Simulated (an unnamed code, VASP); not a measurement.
## In3As: VASP beside the unnamed code

File INCAR:

```
SYSTEM = In3As
PREC     = Accurate       ! precision mode
ENCUT    = 600            ! plane-wave cutoff, eV
EDIFF    = 1E-6           ! SCF threshold, eV
ISMEAR   = 0              ! smearing method
SIGMA    = 0.1            ! smearing width, eV
LREAL    = .FALSE.        ! projectors in reciprocal space
LASPH    = .TRUE.         ! aspherical terms in the spheres
NELM     = 80             ! most SCF steps
ALGO     = Fast           ! electronic algorithm
ISIF     = 3              ! what is computed and relaxed
LWAVE    = .FALSE.        ! write WAVECAR
LCHARG   = .FALSE.        ! write CHGCAR
GGA      = PE             ! functional
IBRION   = 2              ! ionic algorithm
NSW      = 90             ! ionic steps
EDIFFG   = -0.04          ! ionic threshold
```

The input KPOINTS:

```
regular mesh
0
G
  6 6 6
  0 0 0
```

The input POSCAR:

```
In3As
1.0
    2.8408426400      1.6401612600      3.8413795000
   -2.8408426400      1.6401612600      3.8413795000
    0.0000000000     -3.2803225200      3.8413795000
In As
3 1
Direct
    0.5000000000      0.5000000000      0.0000000000
    0.0000000000      0.5000000000      0.5000000000
    0.5000000000      0.0000000000      0.5000000000
    0.5000000000      0.5000000000      0.5000000000
```

Input for the unnamed code:

```yaml
crystal:
  lattice:
    - [2.84084264, 1.64016126, 3.8413795]
    - [-2.84084264, 1.64016126, 3.8413795]
    - [0.0, -3.28032252, 3.8413795]
  atoms:
    - { symbol: In, position: [0.5, 0.5, 0.0] }
    - { symbol: In, position: [0.0, 0.5, 0.5] }
    - { symbol: In, position: [0.5, 0.0, 0.5] }
    - { symbol: As, position: [0.5, 0.5, 0.5] }
basis:
  ecutwfc: 420
kpoints:
  mp_grid: { grid: [6, 6, 6] }
hamiltonian:
  xc: pbe
scf:
  occupations: { method: gaussian, width: 0.1 }
  lower_state_search: "off"
output:
  forces: true
  stress: true
  eigenvalues: true
relax:
  adjacent_minimum: "off"
  f_tol: 0.04
  max_steps: 70
  cell: { stress_tol: 0.4 }
```

Alike in both runs: task relaxation of cell and atoms; functional PBE; k mesh 6 × 6 × 6; occupations gaussian, width 0.1 eV; no spin polarisation.

```csv
,VASP,unnamed code
version,VASP 6.6.1,unnamed code
potentials or method,"VASP PAW PBE potentials, release 64 (In_d, As), cutoff 600 eV","scalar-relativistic, plane waves, PAW"
valence electrons in the cell,44,54
```

VASP gave:

```
gap on the k mesh at the Fermi level, each at its own relaxed structure (eV) : none
relaxed volume (Å³/atom)                                                     : 37.87
relaxed cell length with the largest relative difference (Å)                 : 5.854
```

**Question.** What did the unnamed code give for the same quantities?

**Answer.** gap on the k mesh at the Fermi level, each at its own relaxed structure (eV): none; relaxed volume (Å³/atom): 37.75; relaxed cell length with the largest relative difference (Å): 5.857.

A gap of «none» marks a metal or a gap that the smearing closes. VASP's potentials hold 44 valence electrons a cell and the unnamed code's 54, so a difference there can come from the potentials and not from the codes.

Noted on VASP's run: the volume moved by over 15 %.

How long it took:

- unnamed code: 33 s of wall time on 1 thread of an Intel Xeon 6975P-C (Granite Rapids), started by `dft run input.yaml --threads 1 --pin off --max-ram 2560MiB --backend cpu --events-out ev --progress --plain --runs-dir out`.

Each time is that of a single run on a host shared with other jobs, which can slow it. The unnamed code's time covers its whole relaxation, of 9 steps. The unnamed code was a development build. These times show the scale of the cost.
